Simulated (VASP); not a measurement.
Wanted: the native input for a VASP 6.6.1 run.

```
Task                   : single point
Functional             : PBEsol
Potentials or basis    : VASP PAW PBE potentials, release 64 (Li_sv)
Cutoff                 : 750 eV
k mesh                 : 10 × 10 × 3
Occupations            : fermi-dirac, width 0.05 eV
Spin                   : no spin polarisation
Dipole correction      : no
Further INCAR settings : ALGO = Normal; EDIFF = 1e-06; NBANDS = 14
```

The structure of Li lies in POSCAR:

```
Li
1.0
    3.0785364445      0.0000000000      0.0000000000
   -1.5392682223      2.6660907674      0.0000000000
    0.0000000000      0.0000000000      9.8506362196
Li
4
Direct
    0.0000000000      0.0000000000      0.0000000000
    0.3333333333      0.6666666667      0.2500000000
    0.0000000000      0.0000000000      0.5000000000
    0.6666666667      0.3333333333      0.7500000000
```

This isn't the form of Li at room conditions, which is bcc.

The input as run:

INCAR

```
SYSTEM = Li
PREC = Accurate
ENCUT = 750
EDIFF = 1E-6
ISMEAR = -1
SIGMA = 0.05
LREAL = .FALSE.
LASPH = .TRUE.
NELM = 120
ALGO = Normal
ISIF = 2
LWAVE = .FALSE.
LCHARG = .TRUE.
GGA = PS
LELF = .TRUE.
LVHAR = .TRUE.
NBANDS = 14
GGA_COMPAT = .FALSE.
```

KPOINTS

```
Automatic mesh
0
G
  10 10 3
  0 0 0
```

Potentials or basis: VASP PAW PBE potentials, release 64 (Li_sv).

The run is started by

```sh
$ cat potpaw_PBE.64/Li_sv/POTCAR > POTCAR
$ mpirun -np 1 vasp_std > vasp.out
```

Results of the run:

```
Pressure               : -0.1 GPa
Band gap on the k mesh : zero (bands 6 and 7 overlap by 3.91 eV)
```

Caveat: the PAW data sets were made with another functional, which shifts forces and pressure a little.

Wall time 100 s on 1 thread of Intel(R) Xeon(R) Processor (Emerald Rapids) (shared host), peak memory 0.24 GiB.
